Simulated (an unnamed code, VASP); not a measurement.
Given: the input of a run of VASP 6.6.1 on AlNi3.

The input INCAR:

```
ALGO = Normal
EDIFF = 1E-7
ENCUT = 520
GGA = PS
ISIF = 2
ISMEAR = -1
ISPIN = 2
LASPH = True
LCHARG = True
LELF = True
LMAXMIX = 4
LORBIT = 11
LREAL = False
LVHAR = True
LWAVE = False
MAGMOM = 1 1 1 0
NBANDS = 28
NELM = 150
PREC = Accurate
SIGMA = 0.05
```

KPOINTS

```
k-points
0
Gamma
  8 8 8
```

POSCAR

```
AlNi3
1.0
    3.5230547267      0.0000000000      0.0000000000
    0.0000000000      3.5230547267      0.0000000000
    0.0000000000      0.0000000000      3.4525936322
Ni Al
3 1
Direct
    0.5000000000      0.5000000000      0.0000000000
    0.5000000000      0.0000000000      0.5000000000
    0.0000000000      0.5000000000      0.5000000000
    0.0000000000      0.0000000000      0.0000000000
```

Potentials or basis: VASP PAW PBE potentials, release 64 (Ni, Al).

The run is started by

```sh
$ cat potpaw_PBE.64/Ni/POTCAR potpaw_PBE.64/Al/POTCAR > POTCAR
$ mpirun -np 1 vasp_std > vasp.out
```

Task: Translate it to the unnamed code. Potentials there: all-electron LAPW, scalar-relativistic.

Result: As run (the cutoff follows the program's own potentials):

File input.yaml:

```yaml
crystal:
  lattice:
    - [3.5230547267, 0.0, 0.0]
    - [0.0, 3.5230547267, 0.0]
    - [0.0, 0.0, 3.4525936322]
  atoms:
    - { symbol: Ni, position: [0.5, 0.5, 0.0], spin: 1.0 }
    - { symbol: Ni, position: [0.5, 0.0, 0.5], spin: 1.0 }
    - { symbol: Ni, position: [0.0, 0.5, 0.5], spin: 1.0 }
    - { symbol: Al, position: [0.0, 0.0, 0.0] }
kpoints:
  mp_grid: { grid: [8, 8, 8] }
scf:
  occupations: { method: fermi_dirac, width: 0.05 }
hamiltonian:
  xc: pbesol
  pseudopotentials: { kind: all_electron, lapw: { basis_error: 0.002 } }
magnetization:
  spin_polarized: true
output:
  forces: true
  stress: true
  eigenvalues: true
```

Potentials or basis: all-electron LAPW, scalar-relativistic.

The run is started by

```console
$ dft run input.yaml --threads 4 --pin off --max-ram 12288MiB --backend cpu --events-out ev --progress --plain --runs-dir out
```

Both were run:

|  | VASP | unnamed code | unnamed code less VASP |
| --- | --- | --- | --- |
| gap on the k mesh at the Fermi level (eV) | none | none | - |
| pressure (GPa) | 3.7 | 3.5 | -0.14 |
| traceless stress, the component that is largest in VASP (GPa) | 1.28 | 1.29 | +0.009 |
| net moment per atom (μB) | 0.15 | 0.16 | +0.011 |
| size of the moment on the site where the two differ most (μB) | 0.21 | 0.23 | +0.022 |

VASP's potentials were made for PBE, not for PBEsol. Site moments also hang on the region over which each program counts them. A gap of «none» marks a metal or a gap that the smearing closes. The unnamed code ran all-electron here, and VASP with PAW potentials.

Run times:

|  | VASP | unnamed code |
| --- | --- | --- |
| wall time | not given | 36 s |
| run on | 1 core | 4 threads |
| processor | Intel Xeon 6975P-C (Granite Rapids) | Arm Neoverse V2 |
| launch command | `mpirun -np 1 vasp_std > vasp.out` | `dft run input.yaml --threads 4 --pin off --max-ram 12288MiB --backend cpu --events-out ev --progress --plain --runs-dir out` |

Each time is that of a single run on a host shared with other jobs, which can slow it. A time includes anything else that the run computed. The unnamed code was a development build.
